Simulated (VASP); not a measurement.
Write the native input for VASP 6.6.1 that does the following.

* Task: relaxation of cell and atoms
* Functional: PBEsol
* Potentials or basis: VASP PAW PBE potentials, release 64 (Fe)
* Cutoff: 600 eV
* k mesh: 15 × 15 × 15
* Occupations: fermi-dirac, width 0.1 eV
* Spin: no spin polarisation
* Dipole correction: no
* Further INCAR settings: ALGO = Normal; EDIFF = 1e-07; IBRION = 2; EDIFFG = -0.01; NSW = 80; ISIF = 3

The structure of Fe lies in POSCAR:

```
Fe
1.0
   -1.4332500000      1.4332500000      1.4332500000
    1.4332500000     -1.4332500000      1.4332500000
    1.4332500000      1.4332500000     -1.4332500000
Fe
1
Direct
    0.0000000000      0.0000000000      0.0000000000
```

These files were run (other wordings do the same):

INCAR

```
SYSTEM = Fe
PREC = Accurate
ENCUT = 600
EDIFF = 1E-7
ISMEAR = -1
SIGMA = 0.1
LREAL = .FALSE.
LASPH = .TRUE.
NELM = 120
ALGO = Normal
ISIF = 3
LWAVE = .FALSE.
LCHARG = .FALSE.
GGA = PS
IBRION = 2
NSW = 80
EDIFFG = -0.01
GGA_COMPAT = .FALSE.
NELMIN = 4
```

KPOINTS

```
Automatic mesh
0
G
  15 15 15
  0 0 0
```

Potentials or basis: VASP PAW PBE potentials, release 64 (Fe).

Run with:

```sh
$ cat potpaw_PBE.64/Fe/POTCAR > POTCAR
$ mpirun -np 1 vasp_std > vasp.out
```

It gave:

```yaml
Relaxed_volume: 10.11 Å³/atom
Relaxed_cell: a = 2.359 Å, b = 2.359 Å, c = 2.359 Å, α = 109.47°, β = 109.47°, γ = 109.47°
Space_group_after_relaxing_to_0.1_Å: Im-3m (No. 229)
Energy_gained_by_relaxing: 190.0 meV/atom
Ionic_steps: 7
Pressure_after_relaxing: 0.0 GPa
Band_gap_on_the_k_mesh: zero (bands 4 and 5 overlap by 2.00 eV)
```

Caveat: the PAW data sets were made with another functional, which shifts forces and pressure a little; the run has no spin polarisation.

Wall time 39 s on 1 thread of Intel Xeon 8481C, with other jobs on the host, peak memory 0.14 GiB.
